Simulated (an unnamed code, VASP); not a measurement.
**Two plane-wave programs on NaI**

File POSCAR:

```
NaI
1.0
    0.0000000000      3.2296282834      3.4146859840
    3.2296282834      0.0000000000      3.4146859840
    3.2296282834      3.2296282834      0.0000000000
Na I
1 1
Direct
    0.0000000000      0.0000000000      0.0000000000
    0.5000000000      0.5000000000      0.5000000000
```

Contents of INCAR.step1:

```
ALGO     = Normal         # electronic algorithm
EDIFF    = 1E-5           # SCF threshold, eV
ENCUT    = 520            # plane-wave cutoff, eV
GGA      = PE             # functional
ISIF     = 2              # what is computed and relaxed
ISMEAR   = 0              # smearing method
KPAR     = 2            
LASPH    = True           # aspherical terms in the spheres
LCHARG   = False          # write CHGCAR
LREAL    = False          # projectors in reciprocal space
LWAVE    = True           # write WAVECAR
NBANDS   = 14             # bands
NELM     = 80             # most SCF steps
PREC     = Accurate       # precision mode
SIGMA    = 0.01           # smearing width, eV
```

File INCAR.step2:

```
ALGO     = Normal         # electronic algorithm
EDIFF    = 1E-6           # SCF threshold, eV
ENCUT    = 520            # plane-wave cutoff, eV
GGA      = PE             # functional
HFSCREEN = 0.2079         # screening, 1/A
ISIF     = 2              # what is computed and relaxed
ISMEAR   = 0              # smearing method
ISTART   = 1            
KPAR     = 2            
LASPH    = True           # aspherical terms in the spheres
LCHARG   = False          # write CHGCAR
LHFCALC  = True           # exact exchange
LREAL    = False          # projectors in reciprocal space
LWAVE    = False          # write WAVECAR
NBANDS   = 14             # bands
NELM     = 80             # most SCF steps
PREC     = Accurate       # precision mode
PRECFOCK = Normal       
SIGMA    = 0.01           # smearing width, eV
```

The input KPOINTS:

```
k-points
0
Gamma
  6 6 6
```

Input for the unnamed code:

```yaml
crystal:
  lattice:
    - [0.0, 3.2296282834, 3.414685984]
    - [3.2296282834, 0.0, 3.414685984]
    - [3.2296282834, 3.2296282834, 0.0]
  atoms:
    - { symbol: Na, position: [0.0, 0.0, 0.0] }
    - { symbol: I, position: [0.5, 0.5, 0.5] }
kpoints:
  mp_grid: { grid: [6, 6, 6] }
  band_path:
    path:
      - [0.0, 0.0, 0.0]
      - [0.5, 0.0, 0.5]
      - [0.625, 0.25, 0.625]
      - [0.375, 0.375, 0.75]
      - [0.5, 0.5, 0.5]
      - [0.5, 0.25, 0.75]
    npoints: 1
hamiltonian:
  xc: hse06
scf:
  occupations: { method: fixed }
  n_extra_bands: 4
output:
  forces: true
  stress: true
  eigenvalues: true
```

Change from the starting cell: uniaxial_z strain +5.7%.

Alike in both runs: task single point; functional HSE06; k mesh 6 × 6 × 6; no spin polarisation.

|  | VASP | unnamed code |
| --- | --- | --- |
| version | VASP 6.6.1 | unnamed code |
| potentials or method | VASP PAW PBE potentials, release 64 (Na_pv, I) | plane waves, PAW |
| plane-wave cutoff (eV) | 520 | 420 |
| occupations | gaussian, width 0.01 eV | fixed |
| valence electrons in the cell | 14 | 26 |

|  | VASP | unnamed code | unnamed code less VASP |
| --- | --- | --- | --- |
| gap on the k mesh at the Fermi level (eV) | 4.49 | 4.51 | +0.020 |
| pressure (GPa) | -0.5 | -0.5 | 0.00 |
| traceless stress, the component that is largest in VASP (GPa) | -0.60 | -0.60 | +0.002 |

VASP's potentials hold 14 valence electrons a cell and the unnamed code's 26, so a difference there can come from the potentials and not from the codes. The unnamed code's warnings: stress exchange threshold loose, stress scf threshold loose.

Neither program's run includes spin-orbit coupling.

Time and hardware:

|  | unnamed code | VASP |
| --- | --- | --- |
| wall time | 44 s | not given |
| run on | 4 threads | 2 cores (one MPI rank each) |
| processor | Arm Neoverse V1 | Intel Xeon Platinum 8488C (Sapphire Rapids) |
| launch command | `dft run input.yaml --threads 4 --pin off --max-ram 5529MiB --backend cpu --events-out ev --progress --plain --runs-dir out` | `mpirun -np 2 vasp_std > vasp.out` |

Each run was timed once on a host shared with other jobs, which can slow it. A time includes anything else that the run computed. The unnamed code was a development build.
